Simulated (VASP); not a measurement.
Crystal: RbZr2Si3.

```xyz
6
Lattice="4.2433 0.0000 0.0000 -2.1216 3.6748 0.0000 0.0000 0.0000 7.5883" Properties=species:S:1:pos:R:3 pbc="T T T"
Rb    0.0000    0.0000    3.7941
Zr    0.0000    0.0000    1.0377
Zr    0.0000    0.0000    6.5506
Si    2.1216    0.0000    3.7941
Si   -1.0608    1.8374    3.7941
Si    1.0608    1.8374    3.7941
```

The cell was generated, and may not be a known phase.

- Program: VASP 6.6.1
- Task: relaxation of cell and atoms
- Functional: PBE
- Potentials or basis: VASP PAW PBE potentials, release 64 (Rb_sv, Zr_sv, Si)
- Cutoff: 500 eV
- k mesh: 4 × 4 × 2
- Occupations: gaussian, width 0.2 eV
- Spin: no spin polarisation

At the start: pressure 61.8 GPa; volume 19.72 Å³/atom.

Where does the relaxation end?

Over 16 steps the energy falls by 2460.4 meV/atom and the volume is 37.03 Å³/atom (+87.8 %); space group P6/mmm (No. 191, to 0.1 Å) before and after.

The path:
```csv
step,energy change (eV),largest force (eV/Å),pressure (GPa),volume (Å³)
1,0.0000,6.8057,61.79,118.32
2,-12.5655,2.0136,-4.16,294.96
3,-14.1567,1.0966,1.13,208.09
4,-14.2036,1.3944,-0.88,226.10
5,-14.2209,1.3252,-0.44,221.55
6,-14.5565,1.4605,-0.74,219.88
7,-12.9921,9.1251,5.44,212.69
8,-14.6152,1.4740,-0.65,219.13
9,-14.5604,0.6916,1.26,216.33
10,-14.6877,1.0489,-0.14,218.14
11,-14.6922,0.7946,0.12,217.78
12,-14.7145,0.9203,1.01,218.16
13,-14.7313,0.1889,0.61,218.02
14,-14.7588,0.2458,-0.11,222.59
15,-14.7614,0.1415,0.04,221.51
16,-14.7626,0.0070,0.07,222.17
```

Final structure:
```cif
data_structure
_symmetry_space_group_name_H-M 'P 1'
_symmetry_Int_Tables_number 1
_cell_length_a 5.7178
_cell_length_b 5.7178
_cell_length_c 7.8469
_cell_angle_alpha 90.000
_cell_angle_beta 90.000
_cell_angle_gamma 120.000
_cell_volume 222.17
loop_
_atom_site_label
_atom_site_type_symbol
_atom_site_fract_x
_atom_site_fract_y
_atom_site_fract_z
_atom_site_occupancy
Rb1 Rb 0.00000 0.00000 0.50000 1
Zr1 Zr 0.00000 0.00000 0.14764 1
Zr2 Zr 0.00000 0.00000 0.85236 1
Si1 Si 0.50000 0.00000 0.50000 1
Si2 Si 0.00000 0.50000 0.50000 1
Si3 Si 0.50000 0.50000 0.50000 1
```

Caveat: the k points lie up to 0.40 Å⁻¹ apart in the final cell, too coarse for converged energies and pressures of a metal; the volume moved by over 15 % at a fixed basis, so the end points are rough; an odd number of electrons without spin polarisation forces a metal; a magnetic or distorted state may lie lower.

The PBE cell relaxation behind this (6 atoms in its input) took 8.5 min of wall time on one MPI rank of Intel Xeon (Emerald Rapids). Command: `mpirun -np 1 vasp_std > vasp.out`. The host was shared with other jobs, which can slow a run.
